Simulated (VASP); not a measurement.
# Cu3Ni2 (P6_3/mmc) in VASP: notebook

The runs below take Cu3Ni2 through single point, with PBE.

Program: VASP 6.6.1. These are calculated values, not measurements. Logs are shortened: lines on timing, memory, paths and dates and some standing lists are left out, and cuts for length are marked.

## 1. The cell of the first run

The structure is hexagonal, space group P6_3/mmc (No. 194). The conventional cell has a = 2.518 Å, b = 2.518 Å, c = 20.859 Å, α = 90.00°, β = 90.00°, γ = 120.00°. Cu (site symmetry 3m) has 9 Cu at 2.52 to 2.58 Å and 3 Ni at 2.53 Å within 3.3 Å. Cu (site symmetry -6m2) has 6 Cu at 2.52 Å and 6 Ni at 2.54 Å within 3.3 Å. Within 3.3 Å of Ni (site symmetry 3m) lie 6 Ni at 2.52 Å and 6 Cu at 2.53 to 2.54 Å.

## 2. Single point, PBE

INCAR

```
ALGO = Fast
EDIFF = 1E-7
ENCUT = 520
GGA = PE
ISIF = 2
ISMEAR = 0
LASPH = T
LCHARG = F
LREAL = F
LWAVE = F
NBANDS = 64
NELM = 80
PREC = Accurate
SIGMA = 0.2
```

KPOINTS

```
k-points
0
Gamma
  12 12 1
```

POSCAR

```
Cu3Ni2
1.0
    2.5181088413      0.0000000000      0.0000000000
   -1.2590544206      2.1807462261      0.0000000000
    0.0000000000      0.0000000000     20.8588399205
Cu Ni
6 4
Direct
    0.3333333333      0.6666666667      0.9490398866
    0.3333333333      0.6666666667      0.5509601134
    0.3333333333      0.6666666667      0.7500000000
    0.6666666667      0.3333333333      0.0509601134
    0.6666666667      0.3333333333      0.2500000000
    0.6666666667      0.3333333333      0.4490398866
    0.3333333333      0.6666666667      0.1503428780
    0.3333333333      0.6666666667      0.3496571220
    0.6666666667      0.3333333333      0.6503428780
    0.6666666667      0.3333333333      0.8496571220
```

Potentials or basis: VASP PAW PBE potentials, release 64 (Cu, Ni).

On the command line:

```sh
$ cat potpaw_PBE.64/Cu/POTCAR potpaw_PBE.64/Ni/POTCAR > POTCAR
$ mpirun -np 1 vasp_std > vasp.out
```

OUTCAR:

```text
EDIFF = 1E-7
   ENCUT = 520
   GGA = PE
   ISIF = 2
   ISMEAR = 0
   LASPH = T
   LREAL = F
   NELM = 80
   PREC = Accurate

 ion  position               nearest neighbor table
   1  0.333  0.667  0.949-  10 2.53  10 2.53  10 2.53   4 2.58   4 2.58   4 2.58
   2  0.333  0.667  0.551-   9 2.53   9 2.53   9 2.53   6 2.58   6 2.58   6 2.58
   3  0.333  0.667  0.750-   9 2.54  10 2.54   9 2.54  10 2.54   9 2.54  10 2.54
   4  0.667  0.333  0.051-   7 2.53   7 2.53   7 2.53   1 2.58   1 2.58   1 2.58
   5  0.667  0.333  0.250-   7 2.54   8 2.54   7 2.54   8 2.54   7 2.54   8 2.54
   6  0.667  0.333  0.449-   8 2.53   8 2.53   8 2.53   2 2.58   2 2.58   2 2.58
   7  0.333  0.667  0.150-   4 2.53   4 2.53   4 2.53   5 2.54   5 2.54   5 2.54
   8  0.333  0.667  0.350-   6 2.53   6 2.53   6 2.53   5 2.54   5 2.54   5 2.54
   9  0.667  0.333  0.650-   2 2.53   2 2.53   2 2.53   3 2.54   3 2.54   3 2.54
  10  0.667  0.333  0.850-   1 2.53   1 2.53   1 2.53   3 2.54   3 2.54   3 2.54

  LATTYP: Found a hexagonal cell.
 ALAT       =     2.5181088413
 C/A-ratio  =     8.2835338880

  Lattice vectors:

 A1 = (   2.5181088413,   0.0000000000,   0.0000000000)
 A2 = (  -1.2590544206,   2.1807462261,   0.0000000000)
 A3 = (   0.0000000000,   0.0000000000,  20.8588399205)

Analysis of symmetry for initial positions (statically):
=====================================================================
 Subroutine PRICEL returns:
 Original cell was already a primitive cell.

 Routine SETGRP: Setting up the symmetry group for a
 hexagonal supercell.

 Subroutine GETGRP returns: Found 24 space group operations
 (whereof 12 operations were pure point group operations)
 out of a pool of 24 trial point group operations.

The static configuration has the point symmetry D_3d.
 The point group associated with its full space group is D_6h.

Analysis of symmetry for dynamics (positions and initial velocities):
=====================================================================
 Subroutine PRICEL returns:
 Original cell was already a primitive cell.

 Routine SETGRP: Setting up the symmetry group for a
 hexagonal supercell.

 Subroutine GETGRP returns: Found 24 space group operations
 (whereof 12 operations were pure point group operations)
 out of a pool of 24 trial point group operations.

The dynamic configuration has the point symmetry D_3d.
 The point group associated with its full space group is D_6h.

 Subroutine INISYM returns: Found 24 space group operations
 (whereof 12 operations are pure point group operations),
 and found     1 'primitive' translations

----------------------------------------------------------------------------------------

                                     Primitive cell

  volume of cell :     114.5433

  direct lattice vectors                    reciprocal lattice vectors
     2.518108841  0.000000000  0.000000000     0.397123422  0.229279315  0.000000000
    -1.259054421  2.180746226  0.000000000     0.000000000  0.458558629  0.000000000
     0.000000000  0.000000000 20.858839920     0.000000000  0.000000000  0.047941305

  length of vectors
     2.518108841  2.518108841 20.858839920     0.458558629  0.458558629  0.047941305

  position of ions in fractional coordinates (direct lattice)
     0.333333333  0.666666667  0.949039887
     0.333333333  0.666666667  0.550960113
     0.333333333  0.666666667  0.750000000
     0.666666667  0.333333333  0.050960113
     0.666666667  0.333333333  0.250000000
     0.666666667  0.333333333  0.449039887
     0.333333333  0.666666667  0.150342878
     0.333333333  0.666666667  0.349657122
     0.666666667  0.333333333  0.650342878
     0.666666667  0.333333333  0.849657122

  ion indices of the primitive-cell ions
   primitive index   ion index
                 1           1
                 2           2
                 3           3
                 4           4
                 5           5
                 6           6
                 7           7
                 8           8
                 9           9
                10          10

----------------------------------------------------------------------------------------

 KPOINTS: k-points

Automatic generation of k-mesh.
 Grid dimensions read from file:
 generate k-points for:   12   12    1

 Generating k-lattice:

  Cartesian coordinates                     Fractional coordinates (reciprocal lattice)
     0.033093618  0.019106610  0.000000000     0.083333333  0.000000000  0.000000000
     0.000000000  0.038213219  0.000000000     0.000000000  0.083333333  0.000000000
     0.000000000  0.000000000  0.047941305     0.000000000  0.000000000  1.000000000

  Length of vectors
     0.038213219  0.038213219  0.047941305

  Shift w.r.t. Gamma in fractional coordinates (k-lattice)
     0.000000000  0.000000000  0.000000000

 Subroutine IBZKPT returns following result:
 ===========================================

 Found     19 irreducible k-points:

 Following reciprocal coordinates:
            Coordinates               Weight
  0.000000  0.000000  0.000000      1.000000
  0.083333 -0.000000  0.000000      6.000000
  0.166667  0.000000  0.000000      6.000000
  0.250000 -0.000000  0.000000      6.000000
  0.333333  0.000000  0.000000      6.000000
  0.416667  0.000000  0.000000      6.000000
[... 11 lines left out ...]
  0.333333  0.250000  0.000000     12.000000
  0.333333  0.333333  0.000000      2.000000
   k-points           NKPTS =     19   k-points in BZ     NKDIM =     19   number of bands    NBANDS=     64
   number of dos      NEDOS =    301   number of ions     NIONS =     10
   total plane-waves  NPLWV =  64000
   dimension x,y,z NGX =    20 NGY =   20 NGZ =  160
   dimension x,y,z NGXF=    40 NGYF=   40 NGZF=  320
   ions per type =               6   4
   NGX,Y,Z   is equivalent  to a cutoff of  13.20, 13.20, 12.75 a.u.
   NGXF,Y,Z  is equivalent  to a cutoff of  26.41, 26.41, 25.50 a.u.
 SYSTEM =  unknown system
   PREC   = accura    normal or accurate (medium, high low for compatibility)
   ISTART =      0    job   : 0-new  1-cont  2-samecut
   ICHARG =      2    charge: 1-file 2-atom 10-const
   ISPIN  =      1    spin polarized calculation?
   LNONCOLLINEAR =      F non collinear calculations
   LSORBIT =      F    spin-orbit coupling
   LASPH  =      T    aspherical Exc in radial PAW
   ENCUT  =  520.0 eV  38.22 Ry    6.18 a.u.   4.68  4.68 38.78*2*pi/ulx,y,z
   NELM   =     80;   NELMIN=  2; NELMDL= -5     # of ELM steps
   EDIFF  = 0.1E-06   stopping-criterion for ELM
   LREAL  =      F    real-space projection
   EDIFFG = 0.1E-05   stopping-criterion for IOM
   NSW    =      0    number of steps for IOM
   IBRION =     -1    ionic relax: 0-MD 1-quasi-New 2-CG
   NFREE  =      0    steps in history (QN), initial steepest desc. (CG)
   ISIF   =      2    stress and relaxation
   ISYM   =      2    0-nonsym 1-usesym 2-fastsym
   POTIM  = 0.5000    time-step for ionic-motion
   TEBEG  =    0.0;   TEEND  =   0.0 temperature during run
   PSTRESS=    0.0 pullay stress
   NELECT =     106.0000    total number of electrons
   NUPDOWN=      -1.0000    fix difference up-down
   EMIN   =  10.00;   EMAX   =-10.00  energy-range for DOS
   EFERMI =   0.00;   METHOD = LEGACY
   ISMEAR =     0;   SIGMA  =   0.20  broadening in eV -4-tet -1-fermi 0-gaus
   EFERMI_NEDOS =   21; number of points for ismear=-14 and -15
   IALGO  =     68    algorithm
   IMIX   =      4    mixing-type and parameters
     AMIX     =   0.40;   BMIX     =  1.00
     AMIX_MAG =   1.60;   BMIX_MAG =  1.00
  volume/ion in A,a.u.               =      11.45        77.30
  Fermi-wavevector in a.u.,A,eV,Ry     =   1.595341  3.014757 34.628363  2.545113
  Thomas-Fermi vector in A             =   2.693275
   LORBIT       =      0    0 simple, 1 ext, 2 COOP (PROOUT), +10 PAW based schemes
   GGA     = PE    functional components
   LHFCALC =     F    Hartree Fock is set to
   AEXX    =    0.0000 exact exchange contribution
   IVDW    =     0    specifies the selected vdW correction
   LEPSILON=     F    determine dielectric tensor
   LRPA    =     F    only Hartree local field effects (RPA)
 non-spin polarized calculation
 RMM-DIIS sequential band-by-band and
 Gauss-broadening in eV      SIGMA  =   0.20
  energy-cutoff  :      520.00
  volume of cell :      114.54
 maximum number of plane-waves:      3125
 NGX is ok and might be reduce to    20

 number of electron     105.9999979 magnetization

 Free energy of the ion-electron system (eV)
  ---------------------------------------------------
  ext. energy  EPLUGINS =         0.00000000
  ---------------------------------------------------
  free energy    TOTEN  =       -44.13469784 eV

  energy without entropy =      -44.00278122  energy(sigma->0) =      -44.06873953

 E-fermi :   8.0603     XC(G=0): -12.9164

 val. band max:        8.0600100518   @ k =   0.2500   0.1667   0.0000
 cond. band min:       8.1307692247   @ k =   0.2500  -0.0000   0.0000
 fundamental gap:      0.0707591729
 Fermi energy:         8.0603059219

 k-point     1 :       0.0000    0.0000    0.0000
  band No.  band energies     occupation
      1      -1.0083      2.00000
      2      -0.7500      2.00000
      3      -0.5184      2.00000
      4       0.2609      2.00000
      5       0.5917      2.00000
      6       1.7300      2.00000
[... 56 lines left out ...]
     63      14.9526      0.00000
     64      18.5914      0.00000

 k-point     2 :       0.0833   -0.0000    0.0000
  band No.  band energies     occupation
      1      -0.7757      2.00000
      2      -0.5212      2.00000
      3      -0.2892      2.00000
      4       0.4792      2.00000
      5       0.8076      2.00000
      6       1.9299      2.00000
[... 56 lines left out ...]
     63      15.0825      0.00000
     64      18.8645      0.00000

 k-point     3 :       0.1667    0.0000    0.0000
  band No.  band energies     occupation
      1      -0.0952      2.00000
      2       0.1457      2.00000
      3       0.3782      2.00000
      4       1.1066      2.00000
      5       1.4224      2.00000
      6       2.4833      2.00000
[... 1061 lines left out ...]
     63      14.8381      0.00000
     64      14.8586      0.00000

 k-point    19 :       0.3333    0.3333    0.0000
  band No.  band energies     occupation
      1       4.1843      2.00000
      2       4.1950      2.00000
      3       4.3311      2.00000
      4       4.3311      2.00000
      5       4.3381      2.00000
      6       4.3381      2.00000
[... 56 lines left out ...]
     63      13.2239      0.00000
     64      13.4493      0.00000

------------------------ aborting loop because EDIFF is reached ----------------------------------------

  FORCE on cell =-STRESS in cart. coord.  units (eV):
  Direction    XX          YY          ZZ          XY          YZ          ZX
  --------------------------------------------------------------------------------------
  -------------------------------------------------------------------------------------
  Total        0.2927309      0.2927309      0.2342056      0.0000000      0.0000000      0.0000000
  in kB        4.0945808      4.0945808      3.2759561      0.0000000      0.0000000      0.0000000
  external PRESSURE =       3.8217059 kB  Pullay stress =       0.0000000 kB

 VOLUME and BASIS-vectors are now :
 -----------------------------------------------------------------------------
  energy-cutoff  :      520.00
  volume of cell :      114.54
      direct lattice vectors                 reciprocal lattice vectors
     2.518108841  0.000000000  0.000000000     0.397123422  0.229279315  0.000000000
    -1.259054421  2.180746226  0.000000000     0.000000000  0.458558629  0.000000000
     0.000000000  0.000000000 20.858839920     0.000000000  0.000000000  0.047941305

 POSITION                                       TOTAL-FORCE (eV/Angst)
 -----------------------------------------------------------------------------------
     -0.00000      1.45383     19.79587         0.000000      0.000000     -0.014888
     -0.00000      1.45383     11.49239        -0.000000     -0.000000      0.014888
     -0.00000      1.45383     15.64413        -0.000000      0.000000     -0.000000
      1.25905      0.72692      1.06297         0.000000     -0.000000      0.014888
      1.25905      0.72692      5.21471        -0.000000     -0.000000     -0.000000
      1.25905      0.72692      9.36645        -0.000000      0.000000     -0.014888
     -0.00000      1.45383      3.13598        -0.000000      0.000000     -0.000897
     -0.00000      1.45383      7.29344        -0.000000      0.000000      0.000897
      1.25905      0.72692     13.56540         0.000000      0.000000     -0.000897
      1.25905      0.72692     17.72286         0.000000     -0.000000      0.000897
 -----------------------------------------------------------------------------------
    total drift:                               -0.000000      0.000000     -0.000000

  FREE ENERGIE OF THE ION-ELECTRON SYSTEM (eV)
  ---------------------------------------------------
  free  energy   TOTEN  =       -44.1346978381 eV

  energy  without entropy=      -44.0027812209  energy(sigma->0) =      -44.06873953
```

Wall time 9.2 min (1 thread of AMD EPYC, shared host); peak memory 0.26 GiB.

What came out:

* Free energy: -44.1347 eV
* Pressure: 0.4 GPa
* Largest force: 0.015 eV/Å
* Band gap on the k mesh: zero (bands 53 and 54 overlap by 4.65 eV)

Forces in eV/Å, atoms in the order of the input:
```
Cu   0.000  0.000 -0.015
Cu   0.000  0.000  0.015
Cu   0.000  0.000  0.000
Cu   0.000  0.000  0.015
Cu   0.000  0.000  0.000
Cu   0.000  0.000 -0.015
Ni   0.000  0.000 -0.001
Ni   0.000  0.000  0.001
Ni   0.000  0.000 -0.001
Ni   0.000  0.000  0.001
```

Stress tensor (GPa, compression positive):
```
0.41 0.00 0.00
0.00 0.41 0.00
0.00 0.00 0.33
```

Spin polarisation is off, so any magnetic state and its effect on volume and gap are missing.

## 3. Single point, PBE, collinear spin, ferromagnetic start

INCAR

```
PREC     = Accurate       # precision mode
ENCUT    = 520            # plane-wave cutoff, eV
EDIFF    = 1E-7           # SCF threshold, eV
ISMEAR   = 0              # smearing method
SIGMA    = 0.1            # smearing width, eV
LREAL    = False          # projectors in reciprocal space
LASPH    = True           # aspherical terms in the spheres
NELM     = 150            # most SCF steps
ALGO     = Fast           # electronic algorithm
ISIF     = 2              # what is computed and relaxed
LWAVE    = False          # write WAVECAR
LCHARG   = False          # write CHGCAR
ISPIN    = 2              # spin polarisation
MAGMOM   = 0 0 0 0 0 0 0.2 0.2 0.2 0.2 # initial moments
LORBIT   = 11             # projections on sites
LMAXMIX  = 4              # l up to which the mixer works
GGA      = PE             # functional
NBANDS   = 68             # bands
```

KPOINTS

```
regular mesh
0
Gamma
  6 6 1
```

POSCAR

```
Cu3Ni2
1.0
    2.5182268000      0.0000000000      0.0000000000
   -1.2591134000      2.1808484000      0.0000000000
    0.0000000000      0.0000000000     20.8610172000
Cu Ni
6 4
Direct
    0.3333333000      0.6666667000      0.9490470000
    0.3333333000      0.6666667000      0.5509530000
    0.3333333000      0.6666667000      0.7500000000
    0.6666667000      0.3333333000      0.0509530000
    0.6666667000      0.3333333000      0.2500000000
    0.6666667000      0.3333333000      0.4490470000
    0.3333333000      0.6666667000      0.1503410000
    0.3333333000      0.6666667000      0.3496590000
    0.6666667000      0.3333333000      0.6503410000
    0.6666667000      0.3333333000      0.8496590000
```

Potentials or basis: VASP PAW PBE potentials, release 64 (Cu, Ni).

On the command line:

```sh
$ cat potpaw_PBE.64/Cu/POTCAR potpaw_PBE.64/Ni/POTCAR > POTCAR
$ mpirun -np 1 vasp_std > vasp.out
```

Wall time 9.5 min (1 thread of AMD EPYC, shared host); peak memory 0.28 GiB.

Results (log left out):

* Free energy: -44.1534 eV
* Pressure: 0.2 GPa
* Largest force: 0.110 eV/Å
* Band gap on the k mesh: zero (filled and empty bands overlap)
* Net moment: 0.00 μB per cell
* Valence electrons inside the program's atomic spheres: Cu 10.02, 10.03 (each value once); Ni 9.27

Forces on the atoms (eV/Å):
```
Cu   0.000  0.000 -0.110
Cu   0.000  0.000  0.110
Cu   0.000  0.000  0.000
Cu   0.000  0.000  0.110
Cu   0.000  0.000  0.000
Cu   0.000  0.000 -0.110
Ni   0.000  0.000 -0.048
Ni   0.000  0.000  0.048
Ni   0.000  0.000 -0.048
Ni   0.000  0.000  0.048
```

Stress tensor (GPa, compression positive):
```
0.27 0.00 0.00
0.00 0.27 0.00
0.00 0.00 0.14
```

Levels at points of the mesh, in eV from the Fermi level:
Spin up:
```tsv
k point	band 52	band 53	band 54	band 55	band 56	band 57	band 58	band 59
(0.00, 0.00, 0.00)	-0.88	-0.48	-0.48	-0.47	-0.47	-0.46	-0.46	-0.45
(0.50, 0.00, 0.00)	0.28	0.48	0.56	0.63	1.08	1.70	1.92	2.36
```
Spin down:
```
           k point  band 53  band 54  band 55  band 56  band 57  band 58
(0.00, 0.00, 0.00)    -0.48    -0.48    -0.47    -0.47    -0.46    -0.46
(0.50, 0.00, 0.00)     0.48     0.56     0.63     1.08     1.70     1.92
```

Caveat: the k points lie up to 0.48 Å⁻¹ apart, too coarse for converged energies and pressures of a metal.

## 4. Single point, PBE

INCAR

```
SYSTEM = Cu3Ni2
ALGO = Fast ; EDIFF = 1E-6
ENCUT = 520 ; GGA = PE
ISIF = 2 ; ISMEAR = 0
LASPH = .True. ; LCHARG = .False.
LREAL = .False. ; LWAVE = .False.
NBANDS = 64 ; NELM = 60
PREC = Accurate ; SIGMA = 0.1
```

KPOINTS

```
k-points
0
Gamma
  18 18 2
  0 0 0
```

POSCAR

```
Cu3Ni2
1.0
    2.5181088413      0.0000000000      0.0000000000
   -1.2590544206      2.1807462261      0.0000000000
    0.0000000000      0.0000000000     20.8588399205
Cu Ni
6 4
Direct
    0.3333333333      0.6666666667      0.9490398866
    0.3333333333      0.6666666667      0.5509601134
    0.3333333333      0.6666666667      0.7500000000
    0.6666666667      0.3333333333      0.0509601134
    0.6666666667      0.3333333333      0.2500000000
    0.6666666667      0.3333333333      0.4490398866
    0.3333333333      0.6666666667      0.1503428780
    0.3333333333      0.6666666667      0.3496571220
    0.6666666667      0.3333333333      0.6503428780
    0.6666666667      0.3333333333      0.8496571220
```

On the command line:

```sh
$ cat potpaw_PBE.64/Cu/POTCAR potpaw_PBE.64/Ni/POTCAR > POTCAR
$ mpirun -np 1 vasp_std > vasp.out
```

Run time: 24 min. Hardware: 1 thread of AMD EPYC, shared host; peak memory 0.48 GiB.

It converged, with:

```
Free energy            : -44.0698 eV
Pressure               : 0.3 GPa
Largest force          : 0.012 eV/Å
Band gap on the k mesh : zero (bands 53 and 54 overlap by 4.70 eV)
```

Forces on the atoms (eV/Å):
```
Cu   0.000  0.000 -0.012
Cu   0.000  0.000  0.012
Cu   0.000  0.000  0.000
Cu   0.000  0.000  0.012
Cu   0.000  0.000  0.000
Cu   0.000  0.000 -0.012
Ni   0.000  0.000 -0.001
Ni   0.000  0.000  0.001
Ni   0.000  0.000 -0.001
Ni   0.000  0.000  0.001
```

Stress tensor (GPa, compression positive):
```
0.31 0.00 0.00
0.00 0.31 0.00
0.00 0.00 0.18
```

Levels at points of the mesh, in eV from the Fermi level:
```tsv
k point	band 51	band 52	band 53	band 54	band 55	band 56	band 57	band 58
(0.00, 0.00, 0.00)	-1.26	-0.67	-0.35	-0.35	-0.35	-0.35	-0.33	-0.33
(0.50, 0.00, 0.00)	0.49	0.50	0.68	0.74	0.82	1.34	1.88	2.15
(0.00, 0.00, 0.50)	-1.01	-1.01	-0.35	-0.35	-0.35	-0.35	-0.33	-0.33
(0.50, 0.00, 0.50)	0.44	0.44	0.78	0.78	1.04	1.04	2.04	2.04
```

Spin polarisation is off, so any magnetic state and its effect on volume and gap are missing.

## 5. Overview

```csv
spin,cell,k mesh,smearing,further INCAR settings,gap on the mesh (eV),pressure (GPa),largest force (eV/Å)
off,"a = 2.518, b = 2.518, c = 20.859 Å, angles 90.0, 90.0, 120.0°, 10 atoms",12 × 12 × 1,gaussian 0.2 eV,ALGO = Fast; EDIFF = 1e-07; NBANDS = 64,none,0.4,0.01
"collinear, ferromagnetic start","a = 2.518, b = 2.518, c = 20.861 Å, angles 90.0, 90.0, 120.0°, 10 atoms",6 × 6 × 1,gaussian 0.1 eV,ALGO = Fast; EDIFF = 1e-07; NBANDS = 68,none,0.2,0.11
off,"a = 2.518, b = 2.518, c = 20.859 Å, angles 90.0, 90.0, 120.0°, 10 atoms",18 × 18 × 2,gaussian 0.1 eV,ALGO = Fast; EDIFF = 1e-06; NBANDS = 64,none,0.3,0.01
```

Alike in all rows: task single point; level PBE; potentials or basis VASP PAW PBE potentials, release 64 (Cu, Ni); cutoff (eV) 520.

Caveats: some runs use coarse meshes.

Absolute energies hang on the potentials; compare differences alone.

The gap in the log of VASP goes by the Fermi energy; the results here count the filled bands.